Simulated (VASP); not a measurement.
# NaH2 (Fm-3m) in VASP: single point with PBE

Aim: the single point of NaH2 with PBE.

All numbers are computed with VASP 6.6.1; they aren't measurements. Logs are shortened: lines on timing, memory, paths and dates and some standing lists are left out, and cuts for length are marked.

**1. The cell of the first run**

Symmetry: Fm-3m, No. 225, cubic system. Conventional cell: a = 5.090 Å, b = 5.090 Å, c = 5.090 Å, α = 90.00°, β = 90.00°, γ = 90.00°. Within 2.9 Å of H (site symmetry -43m) lie 4 Na at 2.20 Å and 6 H at 2.54 Å. Na (site symmetry m-3m) has 8 H at 2.20 Å within 2.9 Å.

**2. Single point, PBE**

INCAR reads:

```
SYSTEM = NaH2
  ALGO = Normal
  EDIFF = 1E-6
  ENCUT = 500
  GGA = PE
  GGA_COMPAT = .False.
  ISIF = 2
  ISMEAR = -1
  LASPH = .True.
  LCHARG = .False.
  LREAL = .False.
  LWAVE = .False.
  NBANDS = 12
  NELM = 120
  PREC = Accurate
  SIGMA = 0.1
```

KPOINTS reads:

```
k-points
0
Gamma
  11 11 11
  0 0 0
```

POSCAR reads:

```
NaH2
1.0
    0.0000000000      2.5448730000      2.5448730000
    2.5448730000      0.0000000000      2.5448730000
    2.5448730000      2.5448730000      0.0000000000
H Na
2 1
Direct
    0.2500000000      0.2500000000      0.2500000000
    0.7500000000      0.7500000000      0.7500000000
    0.0000000000      0.0000000000      0.0000000000
```

Potentials or basis: VASP PAW PBE potentials, release 64 (H, Na_pv).

Run with:

```bash
> cat potpaw_PBE.64/H/POTCAR potpaw_PBE.64/Na_pv/POTCAR > POTCAR
> mpirun -np 1 vasp_std > vasp.out
```

OUTCAR:

```text
SYSTEM = NaH2
   EDIFF = 1E-6
   ENCUT = 500
   GGA = PE
   ISIF = 2
   ISMEAR = -1
   LASPH = .True.
   LREAL = .False.
   NELM = 120
   PREC = Accurate

 ion  position               nearest neighbor table
   1  0.250  0.250  0.250-
   2  0.750  0.750  0.750-
   3  0.000  0.000  0.000-

  LATTYP: Found a face centered cubic cell.
 ALAT       =     5.0897460000

  Lattice vectors:

 A1 = (   0.0000000000,   2.5448730000,   2.5448730000)
 A2 = (   2.5448730000,   0.0000000000,   2.5448730000)
 A3 = (   2.5448730000,   2.5448730000,   0.0000000000)

Analysis of symmetry for initial positions (statically):
=====================================================================
 Subroutine PRICEL returns:
 Original cell was already a primitive cell.

 Routine SETGRP: Setting up the symmetry group for a
 face centered cubic supercell.

 Subroutine GETGRP returns: Found 48 space group operations
 (whereof 48 operations were pure point group operations)
 out of a pool of 48 trial point group operations.

The static configuration has the point symmetry O_h .

Analysis of symmetry for dynamics (positions and initial velocities):
=====================================================================
 Subroutine PRICEL returns:
 Original cell was already a primitive cell.

 Routine SETGRP: Setting up the symmetry group for a
 face centered cubic supercell.

 Subroutine GETGRP returns: Found 48 space group operations
 (whereof 48 operations were pure point group operations)
 out of a pool of 48 trial point group operations.

The dynamic configuration has the point symmetry O_h .

 Subroutine INISYM returns: Found 48 space group operations
 (whereof 48 operations are pure point group operations),
 and found     1 'primitive' translations

----------------------------------------------------------------------------------------

                                     Primitive cell

  volume of cell :      32.9631

  direct lattice vectors                    reciprocal lattice vectors
     0.000000000  2.544873000  2.544873000    -0.196473459  0.196473459  0.196473459
     2.544873000  0.000000000  2.544873000     0.196473459 -0.196473459  0.196473459
     2.544873000  2.544873000  0.000000000     0.196473459  0.196473459 -0.196473459

  length of vectors
     3.598993911  3.598993911  3.598993911     0.340302013  0.340302013  0.340302013

[... 89 lines left out ...]
   ISYM   =      2    0-nonsym 1-usesym 2-fastsym
   POTIM  = 0.5000    time-step for ionic-motion
   TEBEG  =    0.0;   TEEND  =   0.0 temperature during run
   PSTRESS=    0.0 pullay stress
   NELECT =       9.0000    total number of electrons
   NUPDOWN=      -1.0000    fix difference up-down
   EMIN   =  10.00;   EMAX   =-10.00  energy-range for DOS
   EFERMI =   0.00;   METHOD = LEGACY
   ISMEAR =    -1;   SIGMA  =   0.10  broadening in eV -4-tet -1-fermi 0-gaus
   EFERMI_NEDOS =   21; number of points for ismear=-14 and -15
   IALGO  =     38    algorithm
   IMIX   =      4    mixing-type and parameters
     AMIX     =   0.40;   BMIX     =  1.00
     AMIX_MAG =   1.60;   BMIX_MAG =  1.00
  volume/ion in A,a.u.               =      10.99        74.15
  Fermi-wavevector in a.u.,A,eV,Ry     =   1.062053  2.006989 15.346783  1.127957
  Thomas-Fermi vector in A             =   2.197490
   LORBIT       =      0    0 simple, 1 ext, 2 COOP (PROOUT), +10 PAW based schemes
   GGA     = PE    functional components
   LHFCALC =     F    Hartree Fock is set to
   AEXX    =    0.0000 exact exchange contribution
   IVDW    =     0    specifies the selected vdW correction
   LEPSILON=     F    determine dielectric tensor
   LRPA    =     F    only Hartree local field effects (RPA)
 non-spin polarized calculation
  energy-cutoff  :      500.00
  volume of cell :       32.96
 maximum number of plane-waves:       869
   NGX = 13   NGY = 13   NGZ = 13

 number of electron       8.9999994 magnetization

 Free energy of the ion-electron system (eV)
  ---------------------------------------------------
  ext. energy  EPLUGINS =         0.00000000
  ---------------------------------------------------
  free energy    TOTEN  =        -6.39474383 eV

  energy without entropy =       -6.36627488  energy(sigma->0) =       -6.38050936

 E-fermi :  -1.4656     XC(G=0):  -8.0075

 val. band max:       -1.4672249376   @ k =  -0.4545   0.3636   0.0909
 cond. band min:      -1.3690466827   @ k =   0.3636   0.0000   0.0000
 fundamental gap:      0.0981782550
 Fermi energy:        -1.4655622874

 k-point     1 :       0.0000    0.0000    0.0000
  band No.  band energies     occupation
      1     -22.9366      2.00000
      2     -22.9366      2.00000
      3     -22.9366      2.00000
      4      -6.3926      2.00000
      5       1.2349      0.00000
      6      11.0838      0.00000
      7      11.0838      0.00000
      8      11.0838      0.00000
      9      12.4533      0.00000
     10      14.8498      0.00000
     11      14.8498      0.00000
     12      14.8498      0.00000
[... 331 lines left out ...]
 k-point    24 :      -0.1818    0.1818    0.0000
  band No.  band energies     occupation
      1     -22.9763      2.00000
      2     -22.9521      2.00000
      3     -22.9410      2.00000
      4      -5.0801      2.00000
      5      -0.4309      0.00006
      6       7.3383      0.00000
      7       9.7330      0.00000
      8      11.0683      0.00000
      9      11.7440      0.00000
     10      12.5957      0.00000
     11      16.1583      0.00000
     12      16.5032      0.00000

 [... further k-points ...]

------------------------ aborting loop because EDIFF is reached ----------------------------------------

  FORCE on cell =-STRESS in cart. coord.  units (eV):
  Direction    XX          YY          ZZ          XY          YZ          ZX
  --------------------------------------------------------------------------------------
  -------------------------------------------------------------------------------------
  Total        0.6310594      0.6310594      0.6310594     -0.0000000      0.0000000     -0.0000000
  in kB       30.6727361     30.6727361     30.6727361     -0.0000000      0.0000000     -0.0000000
  external PRESSURE =      30.6727361 kB  Pullay stress =       0.0000000 kB

 VOLUME and BASIS-vectors are now :
 -----------------------------------------------------------------------------
  energy-cutoff  :      500.00
  volume of cell :       32.96
      direct lattice vectors                 reciprocal lattice vectors
     0.000000000  2.544873000  2.544873000    -0.196473459  0.196473459  0.196473459
     2.544873000  0.000000000  2.544873000     0.196473459 -0.196473459  0.196473459
     2.544873000  2.544873000  0.000000000     0.196473459  0.196473459 -0.196473459

 POSITION                                       TOTAL-FORCE (eV/Angst)
 -----------------------------------------------------------------------------------
      1.27244      1.27244      1.27244         0.000000      0.000000      0.000000
      3.81731      3.81731      3.81731        -0.000000      0.000000     -0.000000
      0.00000      0.00000      0.00000         0.000000     -0.000000     -0.000000
 -----------------------------------------------------------------------------------
    total drift:                               -0.000000     -0.000000      0.000000

  FREE ENERGIE OF THE ION-ELECTRON SYSTEM (eV)
  ---------------------------------------------------
  free  energy   TOTEN  =        -6.3947438350 eV

  energy  without entropy=       -6.3662748764  energy(sigma->0) =       -6.38050936
```

Run time: 22 s. Hardware: 1 thread of Intel Xeon (Emerald Rapids), shared host; peak memory 0.16 GiB.

What came out:

```yaml
Free_energy: -6.3947 eV
Pressure: 3.1 GPa
Band_gap_on_the_k_mesh: zero (an odd number of electrons rules out a gap without spin polarisation)
```

Caveat: the cell stands under pressure; an odd number of electrons without spin polarisation forces a metal; a magnetic or distorted state may lie lower.

The gap in the log of VASP goes by the Fermi energy; the results here count the filled bands.